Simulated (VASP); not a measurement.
# MgSe (Fm-3m) in VASP: notebook

The runs below take MgSe through single point, with BLYP.

All numbers are computed with VASP 6.6.1; they aren't measurements. Logs are shortened: lines on timing, memory, paths and dates and some standing lists are left out, and cuts for length are marked.

### 1 The cell of the first run

It takes space group Fm-3m (No. 225, cubic). Conventional cell: a = 5.543 Å, b = 5.543 Å, c = 5.543 Å, α = 90.00°, β = 90.00°, γ = 90.00°. Mg (site symmetry m-3m) has 6 Se at 2.77 Å within 3.7 Å. Se (site symmetry m-3m) has 6 Mg at 2.77 Å within 3.7 Å.

### 2 Single point, BLYP (21.29 Å³/atom)

Input file INCAR:

```
SYSTEM = MgSe
AGGAC = 1.0 ; AGGAX = 1.0
ALDAC = 0.0 ; ALDAX = 1.0
ALGO = Normal ; EDIFF = 1E-6
ENCUT = 600 ; GGA = B5
GGA_COMPAT = .FALSE. ; ISIF = 2
ISMEAR = 0 ; LASPH = .TRUE.
LCHARG = .FALSE. ; LREAL = .FALSE.
LWAVE = .FALSE. ; NBANDS = 11
NELM = 120 ; PREC = Accurate
SIGMA = 0.05
```

Input file KPOINTS:

```
k-points
0
G
  8 8 8
  0 0 0
```

Input file POSCAR:

```
MgSe
1.0
    0.0000000000      2.7716441027      2.7716441027
    2.7716441027      0.0000000000      2.7716441027
    2.7716441027      2.7716441027      0.0000000000
Mg Se
1 1
Direct
    0.0000000000      0.0000000000      0.0000000000
    0.5000000000      0.5000000000      0.5000000000
```

Potentials or basis: VASP PAW PBE potentials, release 64 (Mg, Se).

The run is started by

```console
cat potpaw_PBE.64/Mg/POTCAR potpaw_PBE.64/Se/POTCAR > POTCAR
mpirun -np 1 vasp_std > vasp.out
```

OUTCAR:

```text
SYSTEM = MgSe
   EDIFF = 1E-6
   ENCUT = 600
   GGA = B5
   ISIF = 2
   ISMEAR = 0
   LASPH = .TRUE.
   LREAL = .FALSE.
   NELM = 120
   PREC = Accurate

 ion  position               nearest neighbor table
   1  0.000  0.000  0.000-   2 2.77   2 2.77   2 2.77   2 2.77   2 2.77   2 2.77
   2  0.500  0.500  0.500-   1 2.77   1 2.77   1 2.77   1 2.77   1 2.77   1 2.77

  LATTYP: Found a face centered cubic cell.
 ALAT       =     5.5432882054

  Lattice vectors:

 A1 = (   0.0000000000,   2.7716441027,   2.7716441027)
 A2 = (   2.7716441027,   0.0000000000,   2.7716441027)
 A3 = (   2.7716441027,   2.7716441027,   0.0000000000)

Analysis of symmetry for initial positions (statically):
=====================================================================
 Subroutine PRICEL returns:
 Original cell was already a primitive cell.

 Routine SETGRP: Setting up the symmetry group for a
 face centered cubic supercell.

 Subroutine GETGRP returns: Found 48 space group operations
 (whereof 48 operations were pure point group operations)
 out of a pool of 48 trial point group operations.

The static configuration has the point symmetry O_h .

Analysis of symmetry for dynamics (positions and initial velocities):
=====================================================================
 Subroutine PRICEL returns:
 Original cell was already a primitive cell.

 Routine SETGRP: Setting up the symmetry group for a
 face centered cubic supercell.

 Subroutine GETGRP returns: Found 48 space group operations
 (whereof 48 operations were pure point group operations)
 out of a pool of 48 trial point group operations.

The dynamic configuration has the point symmetry O_h .

 Subroutine INISYM returns: Found 48 space group operations
 (whereof 48 operations are pure point group operations),
 and found     1 'primitive' translations

----------------------------------------------------------------------------------------

                                     Primitive cell

  volume of cell :      42.5836

  direct lattice vectors                    reciprocal lattice vectors
     0.000000000  2.771644103  2.771644103    -0.180398342  0.180398342  0.180398342
     2.771644103  0.000000000  2.771644103     0.180398342 -0.180398342  0.180398342
     2.771644103  2.771644103  0.000000000     0.180398342  0.180398342 -0.180398342

  length of vectors
     3.919696680  3.919696680  3.919696680     0.312459093  0.312459093  0.312459093

  position of ions in fractional coordinates (direct lattice)
     0.000000000  0.000000000  0.000000000
     0.500000000  0.500000000  0.500000000

  ion indices of the primitive-cell ions
   primitive index   ion index
                 1           1
                 2           2

----------------------------------------------------------------------------------------

 KPOINTS: k-points

Automatic generation of k-mesh.
 Grid dimensions read from file:
 generate k-points for:    8    8    8

 Generating k-lattice:

  Cartesian coordinates                     Fractional coordinates (reciprocal lattice)
    -0.022549793  0.022549793  0.022549793     0.125000000  0.000000000  0.000000000
     0.022549793 -0.022549793  0.022549793     0.000000000  0.125000000  0.000000000
     0.022549793  0.022549793 -0.022549793     0.000000000  0.000000000  0.125000000

  Length of vectors
     0.039057387  0.039057387  0.039057387

  Shift w.r.t. Gamma in fractional coordinates (k-lattice)
     0.000000000  0.000000000  0.000000000

 Subroutine IBZKPT returns following result:
 ===========================================

 Found     29 irreducible k-points:

 Following reciprocal coordinates:
            Coordinates               Weight
  0.000000  0.000000  0.000000      1.000000
  0.125000  0.000000  0.000000      8.000000
  0.250000  0.000000  0.000000      8.000000
  0.375000  0.000000  0.000000      8.000000
  0.500000  0.000000  0.000000      4.000000
  0.125000  0.125000  0.000000      6.000000
[... 16 lines left out ...]
  0.500000  0.250000  0.125000     48.000000
 -0.375000  0.250000  0.125000     24.000000
 [... further k-points ...]
   k-points           NKPTS =     29   k-points in BZ     NKDIM =     29   number of bands    NBANDS=     11
   number of dos      NEDOS =    301   number of ions     NIONS =      2
   total plane-waves  NPLWV =  32768
   dimension x,y,z NGX =    32 NGY =   32 NGZ =   32
   dimension x,y,z NGXF=    64 NGYF=   64 NGZF=   64
   ions per type =               1   1
   NGX,Y,Z   is equivalent  to a cutoff of  13.57, 13.57, 13.57 a.u.
   NGXF,Y,Z  is equivalent  to a cutoff of  27.14, 27.14, 27.14 a.u.
 SYSTEM =  MgSe
   PREC   = accura    normal or accurate (medium, high low for compatibility)
   ISTART =      0    job   : 0-new  1-cont  2-samecut
   ICHARG =      2    charge: 1-file 2-atom 10-const
   ISPIN  =      1    spin polarized calculation?
   LNONCOLLINEAR =      F non collinear calculations
   LSORBIT =      F    spin-orbit coupling
   LASPH  =      T    aspherical Exc in radial PAW
   ENCUT  =  600.0 eV  44.10 Ry    6.64 a.u.   7.83  7.83  7.83*2*pi/ulx,y,z
   NELM   =    120;   NELMIN=  2; NELMDL= -5     # of ELM steps
   EDIFF  = 0.1E-05   stopping-criterion for ELM
   LREAL  =      F    real-space projection
   EDIFFG = 0.1E-04   stopping-criterion for IOM
   NSW    =      0    number of steps for IOM
   IBRION =     -1    ionic relax: 0-MD 1-quasi-New 2-CG
   NFREE  =      0    steps in history (QN), initial steepest desc. (CG)
   ISIF   =      2    stress and relaxation
   ISYM   =      2    0-nonsym 1-usesym 2-fastsym
   POTIM  = 0.5000    time-step for ionic-motion
   TEBEG  =    0.0;   TEEND  =   0.0 temperature during run
   PSTRESS=    0.0 pullay stress
   NELECT =       8.0000    total number of electrons
   NUPDOWN=      -1.0000    fix difference up-down
   EMIN   =  10.00;   EMAX   =-10.00  energy-range for DOS
   EFERMI =   0.00;   METHOD = LEGACY
   ISMEAR =     0;   SIGMA  =   0.05  broadening in eV -4-tet -1-fermi 0-gaus
   EFERMI_NEDOS =   21; number of points for ismear=-14 and -15
   IALGO  =     38    algorithm
   IMIX   =      4    mixing-type and parameters
     AMIX     =   0.40;   BMIX     =  1.00
     AMIX_MAG =   1.60;   BMIX_MAG =  1.00
  volume/ion in A,a.u.               =      21.29       143.68
  Fermi-wavevector in a.u.,A,eV,Ry     =   0.937614  1.771833 11.961151  0.879120
  Thomas-Fermi vector in A             =   2.064743
   LORBIT       =      0    0 simple, 1 ext, 2 COOP (PROOUT), +10 PAW based schemes
   GGA     = B5    functional components
   LHFCALC =     F    Hartree Fock is set to
   AEXX    =    0.0000 exact exchange contribution
   IVDW    =     0    specifies the selected vdW correction
   LEPSILON=     F    determine dielectric tensor
   LRPA    =     F    only Hartree local field effects (RPA)
 non-spin polarized calculation
 Gauss-broadening in eV      SIGMA  =   0.05
  energy-cutoff  :      600.00
  volume of cell :       42.58
 maximum number of plane-waves:      1433
   NGX = 15   NGY = 15   NGZ = 15

 number of electron       8.0000000 magnetization

 Free energy of the ion-electron system (eV)
  ---------------------------------------------------
  ext. energy  EPLUGINS =         0.00000000
  ---------------------------------------------------
  free energy    TOTEN  =        -6.41983487 eV

  energy without entropy =       -6.41983487  energy(sigma->0) =       -6.41983487

 E-fermi :   3.4256     XC(G=0):  -8.7069

 val. band max:        3.2024394245   @ k =   0.0000   0.0000   0.0000
 cond. band min:       4.9701690680   @ k =   0.5000   0.5000   0.0000
 fundamental gap:      1.7677296435
 Fermi energy:         3.4256108462

 k-point     1 :       0.0000    0.0000    0.0000
  band No.  band energies     occupation
      1      -9.4281      2.00000
      2       3.2024      2.00000
      3       3.2024      2.00000
      4       3.2024      2.00000
      5       5.6341      0.00000
      6      10.8464      0.00000
      7      10.8464      0.00000
      8      10.8464      0.00000
      9      13.1468      0.00000
     10      13.1468      0.00000
     11      14.2028      0.00000

 k-point     2 :       0.1250    0.0000    0.0000
  band No.  band energies     occupation
      1      -9.3095      2.00000
      2       2.0627      2.00000
      3       3.1158      2.00000
      4       3.1158      2.00000
      5       6.5941      0.00000
      6      10.5345      0.00000
      7      11.0216      0.00000
      8      11.0216      0.00000
      9      12.1471      0.00000
     10      12.1471      0.00000
     11      13.8185      0.00000

 k-point     3 :       0.2500    0.0000    0.0000
  band No.  band energies     occupation
      1      -8.9945      2.00000
      2       0.3971      2.00000
      3       2.9261      2.00000
      4       2.9261      2.00000
      5       7.3643      0.00000
      6      10.3287      0.00000
      7      10.3287      0.00000
      8      10.8620      0.00000
      9      12.8528      0.00000
     10      12.8528      0.00000
     11      13.1832      0.00000

 k-point     4 :       0.3750    0.0000    0.0000
  band No.  band energies     occupation
      1      -8.6251      2.00000
      2      -0.8796      2.00000
      3       2.7584      2.00000
      4       2.7584      2.00000
      5       7.3436      0.00000
      6       9.6129      0.00000
      7       9.6129      0.00000
      8      11.4456      0.00000
      9      13.6560      0.00000
     10      14.7171      0.00000
     11      14.7171      0.00000
[... 239 lines left out ...]
 k-point    22 :       0.3750    0.2500    0.1250
  band No.  band energies     occupation
      1      -8.7521      2.00000
      2       0.1641      2.00000
      3       1.8364      2.00000
      4       2.5867      2.00000
      5       7.9210      0.00000
      6       9.5236      0.00000
      7       9.5653      0.00000
      8      11.4692      0.00000
      9      12.7724      0.00000
     10      15.5805      0.00000
     11      15.9600      0.00000

 k-point    23 :       0.5000    0.2500    0.1250
  band No.  band energies     occupation
      1      -8.4452      2.00000
      2      -0.5526      2.00000
      3       1.3452      2.00000
      4       2.2826      2.00000
      5       7.8882      0.00000
      6       9.0255      0.00000
      7      10.5664      0.00000
      8      11.4000      0.00000
      9      13.9328      0.00000
     10      15.8539      0.00000
     11      16.5687      0.00000

 k-point    24 :      -0.3750    0.2500    0.1250
  band No.  band energies     occupation
      1      -8.3039      2.00000
      2      -0.8728      2.00000
      3       1.2163      2.00000
      4       2.1195      2.00000
      5       7.8806      0.00000
      6       8.7534      0.00000
      7      10.9101      0.00000
      8      12.2292      0.00000
      9      14.2845      0.00000
     10      14.6948      0.00000
     11      17.3233      0.00000

 [... further k-points ...]

------------------------ aborting loop because EDIFF is reached ----------------------------------------

  FORCE on cell =-STRESS in cart. coord.  units (eV):
  Direction    XX          YY          ZZ          XY          YZ          ZX
  --------------------------------------------------------------------------------------
  -------------------------------------------------------------------------------------
  Total        0.3020152      0.3020152      0.3020152      0.0000000      0.0000000     -0.0000000
  in kB       11.3631031     11.3631031     11.3631031      0.0000000      0.0000000     -0.0000000
  external PRESSURE =      11.3631031 kB  Pullay stress =       0.0000000 kB

 VOLUME and BASIS-vectors are now :
 -----------------------------------------------------------------------------
  energy-cutoff  :      600.00
  volume of cell :       42.58
      direct lattice vectors                 reciprocal lattice vectors
     0.000000000  2.771644103  2.771644103    -0.180398342  0.180398342  0.180398342
     2.771644103  0.000000000  2.771644103     0.180398342 -0.180398342  0.180398342
     2.771644103  2.771644103  0.000000000     0.180398342  0.180398342 -0.180398342

 POSITION                                       TOTAL-FORCE (eV/Angst)
 -----------------------------------------------------------------------------------
      0.00000      0.00000      0.00000         0.000000      0.000000      0.000000
      2.77164      2.77164      2.77164        -0.000000     -0.000000     -0.000000
 -----------------------------------------------------------------------------------
    total drift:                               -0.000000     -0.000000      0.000000

  FREE ENERGIE OF THE ION-ELECTRON SYSTEM (eV)
  ---------------------------------------------------
  free  energy   TOTEN  =        -6.4198348741 eV

  energy  without entropy=       -6.4198348741  energy(sigma->0) =       -6.41983487
```

Run time: 40 s. Hardware: 1 thread of Intel Xeon 8259CL, shared host; peak memory 0.18 GiB.

What came out:

```yaml
Free_energy: -6.4198 eV
Pressure: 1.1 GPa
Band_gap_on_the_k_mesh: 1.77 eV (least direct gap 2.43 eV)
```

Caveat: the PAW data sets were made with another functional, which shifts forces and pressure a little.

[end of part 1 of 2]
